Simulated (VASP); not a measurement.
Set up this calculation in VASP 6.6.1, as the native input.

| Item | Value |
| --- | --- |
| Task | single point |
| Functional | LDA |
| Potentials or basis | VASP PAW LDA potentials, release 64 (Sr_sv, O) |
| Cutoff | 600 eV |
| k mesh | 6 × 6 × 6 |
| Occupations | gaussian, width 0.02 eV |
| Spin | no spin polarisation |
| Dipole correction | no |
| Further INCAR settings | ALGO = Normal; EDIFF = 1e-06; NBANDS = 15 |

The structure of SrO lies in POSCAR:

```
SrO
1.0
    0.0000000000      2.5323443542      2.5323443542
    2.5323443542      0.0000000000      2.5323443542
    2.5323443542      2.5323443542      0.0000000000
Sr O
1 1
Direct
    0.0000000000      0.0000000000      0.0000000000
    0.5000000000      0.5000000000      0.5000000000
```

These files were run (other wordings do the same):

INCAR

```
SYSTEM = SrO
PREC = Accurate
ENCUT = 600
EDIFF = 1E-6
ISMEAR = 0
SIGMA = 0.02
LREAL = .False.
LASPH = .True.
NELM = 120
ALGO = Normal
ISIF = 2
LWAVE = .False.
LCHARG = .False.
GGA = CA
NBANDS = 15
GGA_COMPAT = .False.
```

KPOINTS

```
Automatic mesh
0
Gamma
  6 6 6
  0 0 0
```

Potentials or basis: VASP PAW LDA potentials, release 64 (Sr_sv, O).

Run with:

```console
$ cat potpaw_LDA.64/Sr_sv/POTCAR potpaw_LDA.64/O/POTCAR > POTCAR
$ mpirun -np 1 vasp_std > vasp.out
```

Results of the run:

```json
{
  "Pressure": "0.7 GPa",
  "Band gap on the k mesh": "3.06 eV (least direct gap 3.11 eV)"
}
```

Wall time 6.3 s on 1 thread of Intel Xeon 8481C, on a shared host, peak memory 0.15 GiB.
